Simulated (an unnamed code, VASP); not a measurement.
## PbS: VASP beside the unnamed code

File POSCAR:

```
PbS
1.0
    0.0000000000      2.9570595735      2.9570595735
    2.9570595735      0.0000000000      2.9570595735
    2.9570595735      2.9570595735      0.0000000000
Pb S
1 1
Direct
    0.0000000000      0.0000000000      0.0000000000
    0.5000000000      0.5000000000      0.5000000000
```

The input INCAR.step1:

```
  ALGO = Normal
  EDIFF = 1E-5
  ENCUT = 550
  GGA = PE
  GGA_COMPAT = F
  ISMEAR = 0
  LASPH = T
  LCHARG = F
  LREAL = F
  LWAVE = T
  NBANDS = 17
  NELM = 120
  PREC = Accurate
  SIGMA = 0.01
```

File INCAR.step2:

```
  ALGO = Normal
  EDIFF = 1E-6
  ENCUT = 550
  GGA_COMPAT = F
  ISIF = 2
  ISMEAR = 0
  ISTART = 1
  LASPH = T
  LCHARG = T
  LELF = T
  LMIXTAU = T
  LREAL = F
  LVHAR = T
  LWAVE = F
  METAGGA = R2SCAN
  NBANDS = 17
  NELM = 120
  PREC = Accurate
  SIGMA = 0.01
```

The input KPOINTS:

```
k-points
0
Gamma
  6 6 6
```

Input for the unnamed code:

```yaml
crystal:
  lattice:
    - [0.0, 2.9570595735, 2.9570595735]
    - [2.9570595735, 0.0, 2.9570595735]
    - [2.9570595735, 2.9570595735, 0.0]
  atoms:
    - { symbol: Pb, position: [0.0, 0.0, 0.0] }
    - { symbol: S, position: [0.5, 0.5, 0.5] }
kpoints:
  mp_grid: { grid: [6, 6, 6] }
hamiltonian:
  xc: r2scan
scf:
  occupations: { method: fixed }
  n_extra_bands: 4
output:
  forces: true
  stress: true
  eigenvalues: true
```

Alike in both runs: task single point; functional r2SCAN; k mesh 6 × 6 × 6; no spin polarisation.

```csv
,VASP,unnamed code
version,VASP 6.6.1,unnamed code
potentials or method,"VASP PAW PBE potentials, release 64 (Pb_d, S)","plane waves, PAW"
plane-wave cutoff (eV),550,500
occupations,"gaussian, width 0.01 eV",fixed
valence electrons in the cell,20,20
```

```csv
,VASP,unnamed code,unnamed code less VASP
gap on the k mesh at the Fermi level (eV),0.59,0.58,-0.011
pressure (GPa),1.9,1.9,0.00
```

VASP's potentials were made for PBE, not for r2SCAN.

Spin-orbit coupling is off throughout.

Cost of the runs:

|  | VASP | unnamed code |
| --- | --- | --- |
| wall time | not given | 4.3 s |
| run on | 1 core | 2 threads |
| processor | Intel Xeon 8259CL | Intel Xeon at 2.5 GHz (Skylake/Cascade Lake) |
| launch command | `mpirun -np 1 vasp_std > vasp.out` | `dft run input.yaml --threads 2 --pin off --max-ram 3686MiB --backend cpu --events-out ev --progress --plain --runs-dir out` |

Each time is that of a single run on a host shared with other jobs, which can slow it. A time includes anything else that the run computed. The unnamed code was a development build. These times show the scale of the cost.
